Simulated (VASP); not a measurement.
# HfO2 (Fm-3m) in VASP: single point with HSE06

Aim: the single point of HfO2 with HSE06.

All numbers are computed with VASP 6.6.1; they aren't measurements. Logs are shortened: lines on timing, memory, paths and dates and some standing lists are left out, and cuts for length are marked.

## 1. The cell of the first run

Symmetry: Fm-3m, No. 225, cubic system. The conventional cell has a = 5.261 Å, b = 5.261 Å, c = 5.261 Å, α = 90.00°, β = 90.00°, γ = 90.00°. Hf (site symmetry m-3m) has 8 O at 2.28 Å within 3.0 Å. O (site symmetry -43m) has 4 Hf at 2.28 Å and 6 O at 2.63 Å within 3.0 Å.

## 2. Single point, HSE06 (strain +4.0%)

POSCAR

```
HfO2
1.0
    0.0000000000      2.6303496121      2.6303496121
    2.6303496121      0.0000000000      2.6303496121
    2.6303496121      2.6303496121      0.0000000000
Hf O
1 2
Direct
    0.0000000000      0.0000000000      0.0000000000
    0.2500000000      0.2500000000      0.2500000000
    0.7500000000      0.7500000000      0.7500000000
```

INCAR.step1

```
PREC = Accurate
ENCUT = 520
EDIFF = 1E-5
ISMEAR = 0
SIGMA = 0.01
LREAL = False
LASPH = True
NELM = 100
ALGO = Normal
ISIF = 2
LWAVE = True
LCHARG = False
GGA = PE
NBANDS = 18
```

INCAR.step2

```
PREC = Accurate
ENCUT = 520
EDIFF = 1E-6
ISMEAR = 0
SIGMA = 0.01
LREAL = False
LASPH = True
NELM = 100
ALGO = Normal
ISIF = 2
LWAVE = False
LCHARG = False
GGA = PE
LHFCALC = True
HFSCREEN = 0.2079
PRECFOCK = Normal
ISTART = 1
NBANDS = 18
```

KPOINTS

```
Automatic mesh
0
Gamma
  6 6 6
```

Potentials or basis: VASP PAW PBE potentials, release 64 (Hf_pv, O).

On the command line:

```sh
$ cat potpaw_PBE.64/Hf_pv/POTCAR potpaw_PBE.64/O/POTCAR > POTCAR
$ cp INCAR.step1 INCAR
$ mpirun -np 1 vasp_std > vasp.out
$ cp INCAR.step2 INCAR
$ mpirun -np 1 vasp_std > vasp.out
```

OUTCAR:

```text
PREC = Accurate
   ENCUT = 520
   EDIFF = 1E-6
   ISMEAR = 0
   LREAL = False
   LASPH = True
   NELM = 100
   ISIF = 2
   GGA = PE
   LHFCALC = True
   HFSCREEN = 0.2079
   PRECFOCK = Normal
   ISTART = 1

 ion  position               nearest neighbor table
   1  0.000  0.000  0.000-   3 2.28   3 2.28   3 2.28   2 2.28   3 2.28   2 2.28   2 2.28   2 2.28

   2  0.250  0.250  0.250-   1 2.28   1 2.28   1 2.28   1 2.28
   3  0.750  0.750  0.750-   1 2.28   1 2.28   1 2.28   1 2.28

  LATTYP: Found a face centered cubic cell.
 ALAT       =     5.2606992242

  Lattice vectors:

 A1 = (   0.0000000000,   2.6303496121,   2.6303496121)
 A2 = (   2.6303496121,   0.0000000000,   2.6303496121)
 A3 = (   2.6303496121,   2.6303496121,   0.0000000000)

Analysis of symmetry for initial positions (statically):
=====================================================================
 Subroutine PRICEL returns:
 Original cell was already a primitive cell.

 Routine SETGRP: Setting up the symmetry group for a
 face centered cubic supercell.

 Subroutine GETGRP returns: Found 48 space group operations
 (whereof 48 operations were pure point group operations)
 out of a pool of 48 trial point group operations.

The static configuration has the point symmetry O_h .

Analysis of symmetry for dynamics (positions and initial velocities):
=====================================================================
 Subroutine PRICEL returns:
 Original cell was already a primitive cell.

 Routine SETGRP: Setting up the symmetry group for a
 face centered cubic supercell.

 Subroutine GETGRP returns: Found 48 space group operations
 (whereof 48 operations were pure point group operations)
 out of a pool of 48 trial point group operations.

The dynamic configuration has the point symmetry O_h .

 Subroutine INISYM returns: Found 48 space group operations
 (whereof 48 operations are pure point group operations),
 and found     1 'primitive' translations

----------------------------------------------------------------------------------------

                                     Primitive cell

  volume of cell :      36.3974

  direct lattice vectors                    reciprocal lattice vectors
     0.000000000  2.630349612  2.630349612    -0.190088799  0.190088799  0.190088799
     2.630349612  0.000000000  2.630349612     0.190088799 -0.190088799  0.190088799
     2.630349612  2.630349612  0.000000000     0.190088799  0.190088799 -0.190088799

  length of vectors
     3.719876095  3.719876095  3.719876095     0.329243459  0.329243459  0.329243459

  position of ions in fractional coordinates (direct lattice)
     0.000000000  0.000000000  0.000000000
     0.250000000  0.250000000  0.250000000
     0.750000000  0.750000000  0.750000000

  ion indices of the primitive-cell ions
   primitive index   ion index
                 1           1
                 2           2
                 3           3

----------------------------------------------------------------------------------------

 KPOINTS: Automatic mesh

Automatic generation of k-mesh.
 Grid dimensions read from file:
 generate k-points for:    6    6    6

 Generating k-lattice:

  Cartesian coordinates                     Fractional coordinates (reciprocal lattice)
    -0.031681467  0.031681467  0.031681467     0.166666667  0.000000000  0.000000000
     0.031681467 -0.031681467  0.031681467     0.000000000  0.166666667  0.000000000
     0.031681467  0.031681467 -0.031681467     0.000000000  0.000000000  0.166666667

  Length of vectors
     0.054873910  0.054873910  0.054873910

  Shift w.r.t. Gamma in fractional coordinates (k-lattice)
     0.000000000  0.000000000  0.000000000

 Subroutine IBZKPT returns following result:
 ===========================================

 Found     16 irreducible k-points:

 Following reciprocal coordinates:
            Coordinates               Weight
  0.000000  0.000000  0.000000      1.000000
  0.166667  0.000000  0.000000      8.000000
  0.333333  0.000000  0.000000      8.000000
  0.500000  0.000000  0.000000      4.000000
  0.166667  0.166667  0.000000      6.000000
  0.333333  0.166667  0.000000     24.000000
[... 8 lines left out ...]
 -0.333333  0.333333  0.166667     24.000000
 -0.333333  0.500000  0.166667     12.000000
   k-points           NKPTS =     16   k-points in BZ     NKDIM =    216   number of bands    NBANDS=     18
   number of dos      NEDOS =    301   number of ions     NIONS =      3
   total plane-waves  NPLWV =  21952
   dimension x,y,z NGX =    28 NGY =   28 NGZ =   28
   dimension x,y,z NGXF=    56 NGYF=   56 NGZF=   56
   ions per type =               1   2
   NGX,Y,Z   is equivalent  to a cutoff of  12.51, 12.51, 12.51 a.u.
   NGXF,Y,Z  is equivalent  to a cutoff of  25.03, 25.03, 25.03 a.u.
 SYSTEM =  unknown system
   PREC   = accura    normal or accurate (medium, high low for compatibility)
   ISTART =      1    job   : 0-new  1-cont  2-samecut
   ICHARG =      0    charge: 1-file 2-atom 10-const
   ISPIN  =      1    spin polarized calculation?
   LNONCOLLINEAR =      F non collinear calculations
   LSORBIT =      F    spin-orbit coupling
   LASPH  =      T    aspherical Exc in radial PAW
   ENCUT  =  520.0 eV  38.22 Ry    6.18 a.u.   6.92  6.92  6.92*2*pi/ulx,y,z
   NELM   =    100;   NELMIN=  2; NELMDL=  0     # of ELM steps
   EDIFF  = 0.1E-05   stopping-criterion for ELM
   LREAL  =      F    real-space projection
   EDIFFG = 0.1E-04   stopping-criterion for IOM
   NSW    =      0    number of steps for IOM
   IBRION =     -1    ionic relax: 0-MD 1-quasi-New 2-CG
   NFREE  =      0    steps in history (QN), initial steepest desc. (CG)
   ISIF   =      2    stress and relaxation
   ISYM   =      3    0-nonsym 1-usesym 2-fastsym
   POTIM  = 0.5000    time-step for ionic-motion
   TEBEG  =    0.0;   TEEND  =   0.0 temperature during run
   PSTRESS=    0.0 pullay stress
   NELECT =      22.0000    total number of electrons
   NUPDOWN=      -1.0000    fix difference up-down
   EMIN   =  10.00;   EMAX   =-10.00  energy-range for DOS
   EFERMI =   0.00;   METHOD = LEGACY
   ISMEAR =     0;   SIGMA  =   0.01  broadening in eV -4-tet -1-fermi 0-gaus
   EFERMI_NEDOS =   21; number of points for ismear=-14 and -15
   IALGO  =     38    algorithm
   IMIX   =      1    mixing-type and parameters
     AMIX     =   0.40;   BMIX     =  1.00
     AMIX_MAG =   1.60;   BMIX_MAG =  1.00
  volume/ion in A,a.u.               =      12.13        81.87
  Fermi-wavevector in a.u.,A,eV,Ry     =   1.384179  2.615719 26.068102  1.915951
  Thomas-Fermi vector in A             =   2.508707
   LORBIT       =      0    0 simple, 1 ext, 2 COOP (PROOUT), +10 PAW based schemes
   GGA     = PE    functional components
   LHFCALC =     T    Hartree Fock is set to
   PRECFOCK=normal    Normal, Fast or Accurate (Low or Medium for compatibility)
   ENCUT4O =  -1.0   cutoff for four orbital integrals eV
   NKREDX  =     1    reduce k-point grid by
   NKREDY  =     1    reduce k-point grid by
   NKREDZ  =     1    reduce k-point grid by
   AEXX    =    0.2500 exact exchange contribution
   HFSCREEN=    0.2079 screening length (either q_TF or 0.3 A-1)
   HFSCREENC=   0.2079 screening length for correlation (either q_TF or 0.3 A-1)
   ENCUTFOCK=  -1.0 apply spherical cutoff to Coloumb kernel
   IVDW    =     0    specifies the selected vdW correction
   LEPSILON=     F    determine dielectric tensor
   LRPA    =     F    only Hartree local field effects (RPA)
 non-spin polarized calculation
 Gauss-broadening in eV      SIGMA  =   0.01
  energy-cutoff  :      520.00
  volume of cell :       36.40
 maximum number of plane-waves:      1002
  NGX = 24; NGY = 24; NGZ = 24

 number of electron      22.0000010 magnetization

 Free energy of the ion-electron system (eV)
  ---------------------------------------------------
  ext. energy  EPLUGINS =         0.00000000
  ---------------------------------------------------
  free energy    TOTEN  =       -35.80516504 eV

  energy without entropy =      -35.80516504  energy(sigma->0) =      -35.80516504

 E-fermi :   2.4592     XC(G=0):  -9.2424

 val. band max:        2.3714690237   @ k =   0.5000   0.5000   0.0000
 cond. band min:       7.3583869647   @ k =   0.5000   0.5000   0.0000
 fundamental gap:      4.9869179410
 Fermi energy:         2.4592187463

 k-point     1 :       0.0000    0.0000    0.0000
  band No.  band energies     occupation
      1     -29.4320      2.00000
      2     -29.4320      2.00000
      3     -29.4320      2.00000
      4     -17.4032      2.00000
      5     -14.7522      2.00000
      6      -2.7311      2.00000
[... 10 lines left out ...]
     17      13.2934      0.00000
     18      17.3239      0.00000

 k-point     2 :       0.1667    0.0000    0.0000
  band No.  band energies     occupation
      1     -29.5119      2.00000
      2     -29.4416      2.00000
      3     -29.4416      2.00000
      4     -17.1098      2.00000
      5     -14.9808      2.00000
      6      -2.4858      2.00000
[... 10 lines left out ...]
     17      12.9089      0.00000
     18      16.4331      0.00000

 k-point     3 :       0.3333    0.0000    0.0000
  band No.  band energies     occupation
      1     -29.6652      2.00000
      2     -29.4609      2.00000
      3     -29.4609      2.00000
      4     -16.5277      2.00000
      5     -15.3567      2.00000
      6      -1.9621      2.00000
[... 10 lines left out ...]
     17      12.7001      0.00000
     18      15.1402      0.00000

 k-point     4 :       0.5000    0.0000    0.0000
  band No.  band energies     occupation
      1     -29.7389      2.00000
      2     -29.4705      2.00000
      3     -29.4705      2.00000
      4     -16.2793      2.00000
      5     -15.4650      2.00000
      6      -1.6873      2.00000
[... 10 lines left out ...]
     17      12.6346      0.00000
     18      15.2828      0.00000

 k-point     5 :       0.1667    0.1667    0.0000
  band No.  band energies     occupation
      1     -29.5168      2.00000
      2     -29.4556      2.00000
      3     -29.4556      2.00000
      4     -17.0047      2.00000
      5     -15.0564      2.00000
      6      -2.4717      2.00000
[... 10 lines left out ...]
     17      12.7014      0.00000
     18      16.3671      0.00000

 k-point     6 :       0.3333    0.1667    0.0000
  band No.  band energies     occupation
      1     -29.6282      2.00000
      2     -29.4830      2.00000
      3     -29.4768      2.00000
      4     -16.4919      2.00000
      5     -15.3846      2.00000
      6      -2.0960      2.00000
[... 10 lines left out ...]
     17      12.7870      0.00000
     18      16.0243      0.00000

 k-point     7 :       0.5000    0.1667    0.0000
  band No.  band energies     occupation
      1     -29.7093      2.00000
      2     -29.5196      2.00000
      3     -29.4843      2.00000
      4     -16.1248      2.00000
      5     -15.5513      2.00000
      6      -2.1788      2.00000
[... 10 lines left out ...]
     17      13.8014      0.00000
     18      15.5929      0.00000

 k-point     8 :      -0.3333    0.1667    0.0000
  band No.  band energies     occupation
      1     -29.6838      2.00000
      2     -29.5281      2.00000
      3     -29.4704      2.00000
      4     -16.2097      2.00000
      5     -15.5213      2.00000
      6      -2.2804      2.00000
[... 10 lines left out ...]
     17      13.7812      0.00000
     18      15.5441      0.00000
[... 61 lines left out ...]
     17      14.8700      0.00000
     18      16.8118      0.00000

 k-point    12 :      -0.3333    0.3333    0.0000
  band No.  band energies     occupation
      1     -29.6497      2.00000
      2     -29.6313      2.00000
      3     -29.4958      2.00000
      4     -15.8754      2.00000
      5     -15.6652      2.00000
      6      -2.8831      2.00000
[... 10 lines left out ...]
     17      15.3014      0.00000
     18      16.3039      0.00000

 k-point    13 :       0.5000    0.5000    0.0000
  band No.  band energies     occupation
      1     -29.7536      2.00000
      2     -29.5251      2.00000
      3     -29.5251      2.00000
      4     -15.8255      2.00000
      5     -15.6456      2.00000
      6      -3.8571      2.00000
[... 10 lines left out ...]
     17      15.9867      0.00000
     18      16.7058      0.00000

 k-point    14 :       0.5000    0.3333    0.1667
  band No.  band energies     occupation
      1     -29.6705      2.00000
      2     -29.5519      2.00000
      3     -29.4918      2.00000
      4     -16.0521      2.00000
      5     -15.6149      2.00000
      6      -2.4090      2.00000
[... 10 lines left out ...]
     17      14.0675      0.00000
     18      16.3434      0.00000

 k-point    15 :      -0.3333    0.3333    0.1667
  band No.  band energies     occupation
      1     -29.6724      2.00000
      2     -29.5992      2.00000
      3     -29.5053      2.00000
      4     -15.8731      2.00000
      5     -15.6679      2.00000
      6      -2.4685      2.00000
[... 10 lines left out ...]
     17      15.1522      0.00000
     18      16.1784      0.00000

 k-point    16 :      -0.3333    0.5000    0.1667
  band No.  band energies     occupation
      1     -29.6977      2.00000
      2     -29.5835      2.00000
      3     -29.5257      2.00000
      4     -15.7792      2.00000
      5     -15.6893      2.00000
      6      -3.3091      2.00000
[... 10 lines left out ...]
     17      16.3140      0.00000
     18      16.8668      0.00000

------------------------ aborting loop because EDIFF is reached ----------------------------------------

  FORCE on cell =-STRESS in cart. coord.  units (eV):
  Direction    XX          YY          ZZ          XY          YZ          ZX
  --------------------------------------------------------------------------------------
  -------------------------------------------------------------------------------------
  Total       -6.5304744     -6.5304744     -6.5304744      0.0000000      0.0000000     -0.0000000
  in kB     -287.4649446   -287.4649446   -287.4649446      0.0000000      0.0000000     -0.0000000
  external PRESSURE =    -287.4649446 kB  Pullay stress =       0.0000000 kB

 VOLUME and BASIS-vectors are now :
 -----------------------------------------------------------------------------
  energy-cutoff  :      520.00
  volume of cell :       36.40
      direct lattice vectors                 reciprocal lattice vectors
     0.000000000  2.630349612  2.630349612    -0.190088799  0.190088799  0.190088799
     2.630349612  0.000000000  2.630349612     0.190088799 -0.190088799  0.190088799
     2.630349612  2.630349612  0.000000000     0.190088799  0.190088799 -0.190088799

 POSITION                                       TOTAL-FORCE (eV/Angst)
 -----------------------------------------------------------------------------------
      0.00000      0.00000      0.00000         0.000000      0.000000     -0.000000
      1.31517      1.31517      1.31517         0.000000      0.000000      0.000000
      3.94552      3.94552      3.94552        -0.000000     -0.000000     -0.000000
 -----------------------------------------------------------------------------------
    total drift:                               -0.000000     -0.000000     -0.000000

  FREE ENERGIE OF THE ION-ELECTRON SYSTEM (eV)
  ---------------------------------------------------
  free  energy   TOTEN  =       -35.8051650415 eV

  energy  without entropy=      -35.8051650415  energy(sigma->0) =      -35.80516504
```

Run time: 1.8 h. Hardware: 1 thread of Oxide Virtual Turin-like, shared host; peak memory 0.26 GiB.

Results:

```
Free energy            : -35.8052 eV
Pressure               : -28.7 GPa
Band gap on the k mesh : 4.99 eV
```

Caveat: the cell differs from its parent crystal (strain +4.0%); the cell stands under tension; the PAW data sets were made with another functional, which shifts forces and pressure a little; spin-orbit coupling is left out, which moves the levels of the heavy elements. A k mesh can miss the band edges.
